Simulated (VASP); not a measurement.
Write the native input for VASP 6.6.1 that does the following.

- Task: single point
- Functional: PBE
- Dispersion: D3(BJ)
- Potentials or basis: VASP PAW PBE potentials, release 64 (Si, Ge_d)
- Cutoff: 410 eV
- k mesh: 9 × 9 × 1
- Occupations: gaussian, width 0.1 eV
- Spin: no spin polarisation
- Dipole correction: yes
- Further INCAR settings: ALGO = Normal; EDIFF = 1e-06; NBANDS = 26; NELMDL = -8

The structure of SiGe lies in POSCAR:

```
SiGe
1.0
    3.9206516688      0.0000000000      0.0000000000
   -1.9603258344      3.3953839446      0.0000000000
    0.0000000000      0.0000000000     18.6760188852
Si Ge
2 2
Direct
    0.3333333333      0.6666666667      0.2724354411
    0.0000000000      1.3333333333      0.5180985811
    0.6666666667      0.3333333333      0.2409507094
    0.3333333333      1.0000000000      0.4866138495
```

This cell differs from its parent crystal: layers slid over each other.

The input as run:

INCAR

```
PREC     = Accurate       # precision mode
ENCUT    = 410            # plane-wave cutoff, eV
EDIFF    = 1E-6           # SCF threshold, eV
ISMEAR   = 0              # smearing method
SIGMA    = 0.1            # smearing width, eV
LREAL    = F              # projectors in reciprocal space
LASPH    = T              # aspherical terms in the spheres
NELM     = 120            # most SCF steps
ALGO     = Normal         # electronic algorithm
ISIF     = 2              # what is computed and relaxed
LWAVE    = F              # write WAVECAR
LCHARG   = F              # write CHGCAR
LDIPOL   = T            
IDIPOL   = 3            
DIPOL    = 0.5 0.5 0.380
GGA      = PE             # functional
IVDW     = 12             # dispersion correction
NBANDS   = 26             # bands
GGA_COMPAT= F            
NELMDL   = -8
```

KPOINTS

```
regular mesh
0
Gamma
  9 9 1
```

Potentials or basis: VASP PAW PBE potentials, release 64 (Si, Ge_d).

The run is started by

```console
$ cat potpaw_PBE.64/Si/POTCAR potpaw_PBE.64/Ge_d/POTCAR > POTCAR
$ mpirun -np 1 vasp_std > vasp.out
```

Results of the run:

```yaml
Largest_force: 0.149 eV/Å
Band_gap_on_the_k_mesh: 0.28 eV
Dispersion_energy_per_atom: -0.218 eV
```

Caveat: the cell differs from its parent crystal (layers slid over each other); semilocal functionals underestimate gaps, and a narrow one can read as zero.

Wall time 8.8 min on 1 thread of Intel Xeon 8259CL, on a shared host, peak memory 0.4 GiB.
